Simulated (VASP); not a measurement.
Write the native input for VASP 6.6.1 that does the following.

```
Task                   : single point
Functional             : PBEsol
Dispersion             : D3(BJ)
Potentials or basis    : VASP PAW PBE potentials, release 64 (Pt, Se)
Cutoff                 : 500 eV
k mesh                 : 12 × 12 × 8
Occupations            : gaussian, width 0.15 eV
Spin                   : no spin polarisation
Dipole correction      : no
Further INCAR settings : ALGO = Normal; EDIFF = 1e-06; NBANDS = 18
```

The structure of PtSe2 lies in POSCAR:

```
PtSe2
1.0
    3.7727397208      0.0000000000      0.0000000000
   -1.8863698604      3.2672884401      0.0000000000
    0.0000000000      0.0000000000      4.5469059115
Pt Se
1 2
Direct
    0.0000000000      0.0000000000      0.0000000000
    0.3333333333      0.6666666667      0.3153507684
    0.6666666667      0.3333333333      0.6846492316
```

This cell differs from its parent crystal: atoms shifted along a free coordinate, c/a of the conventional cell at fixed volume 1.2052.

One way to write it, as run:

INCAR

```
PREC = Accurate ; ENCUT = 500
EDIFF = 1E-6 ; ISMEAR = 0
SIGMA = 0.15 ; LREAL = False
LASPH = True ; NELM = 120
ALGO = Normal ; ISIF = 2
LWAVE = False ; LCHARG = True
GGA = PS ; IVDW = 12
LELF = True ; LVHAR = True
NBANDS = 18 ; GGA_COMPAT = False
```

KPOINTS

```
regular mesh
0
Gamma
  12 12 8
```

Potentials or basis: VASP PAW PBE potentials, release 64 (Pt, Se).

The run is started by

```sh
$ cat potpaw_PBE.64/Pt/POTCAR potpaw_PBE.64/Se/POTCAR > POTCAR
$ mpirun -np 1 vasp_std > vasp.out
```

Results of the run:

The pressure is -7.5 GPa. The largest force is 2.337 eV/Å, the band gap on the k mesh is zero (bands 11 and 12 overlap by 0.50 eV) and the dispersion energy per atom is -0.464 eV.

Caveat: the cell stands under tension; the PAW data sets were made with another functional, which shifts forces and pressure a little; spin-orbit coupling is left out, which moves the levels of the heavy elements.

It used 77 s of CPU time on 1 thread of Intel Xeon 8481C (shared host).
